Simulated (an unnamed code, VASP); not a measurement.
**Al2Cu: VASP beside the unnamed code**

Contents of INCAR:

```
ALGO = Normal
EDIFF = 1E-7
EDIFFG = -0.04
ENCUT = 820
GGA = PE
GGA_COMPAT = False
IBRION = 2
ISIF = 3
ISMEAR = 0
LASPH = True
LCHARG = False
LREAL = False
LWAVE = False
NELM = 120
NELMIN = 4
NSW = 90
PREC = Accurate
SIGMA = 0.1
```

KPOINTS

```
k-points
0
Gamma
  8 8 8
```

File POSCAR:

```
Al2Cu
1.0
    0.0000000000      2.1810225500      6.5430676500
    1.5422158300      0.0000000000      6.5430676500
    1.5422158300      2.1810225500      0.0000000000
Al Cu
2 1
Direct
    0.8333333300      0.8333333300      0.1666666700
    0.1666666700      0.1666666700      0.8333333300
    0.5000000000      0.5000000000      0.5000000000
```

Input for the unnamed code:

```yaml
crystal:
  lattice:
    - [0.0, 2.18102255, 6.54306765]
    - [1.54221583, 0.0, 6.54306765]
    - [1.54221583, 2.18102255, 0.0]
  atoms:
    - { symbol: Al, position: [0.83333333, 0.83333333, 0.16666667] }
    - { symbol: Al, position: [0.16666667, 0.16666667, 0.83333333] }
    - { symbol: Cu, position: [0.5, 0.5, 0.5] }
basis:
  ecutwfc: 420
kpoints:
  mp_grid: { grid: [8, 8, 8] }
hamiltonian:
  xc: pbe
scf:
  occupations: { method: gaussian, width: 0.1 }
  lower_state_search: "off"
output:
  forces: true
  stress: true
  eigenvalues: true
relax:
  adjacent_minimum: "off"
  f_tol: 0.04
  max_steps: 70
  cell: { stress_tol: 0.4 }
```

Alike in both runs: task relaxation of cell and atoms; functional PBE; k mesh 8 × 8 × 8; occupations gaussian, width 0.1 eV; no spin polarisation.

```csv
,VASP,unnamed code
version,VASP 6.6.1,unnamed code
potentials or method,"VASP PAW PBE potentials, release 64 (Al, Cu_sv_GW)","scalar-relativistic, plane waves, PAW"
plane-wave cutoff (eV),820,420
valence electrons in the cell,25,25
```

```csv
,VASP,unnamed code,unnamed code less VASP
"gap on the k mesh at the Fermi level, each at its own relaxed structure (eV)",none,none,-
relaxed volume (Å³/atom),14.89,14.97,+0.078
relaxed length of the cell vector where the two differ most in proportion (Å),6.862,6.997,+0.1345
```

A gap of «none» marks a metal or a gap that the smearing closes.

Time and hardware:

- unnamed code: 23 s of wall time on 1 thread of an Intel Xeon Platinum 8488C (Sapphire Rapids), started by `dft run input.yaml --threads 1 --pin off --max-ram 2560MiB --backend cpu --events-out ev --progress --plain --runs-dir out`.

Each run was timed once on a shared host, so it is rough. The unnamed code's time covers its whole relaxation, of 8 steps. The unnamed code was a development build. These times show the scale of the cost.
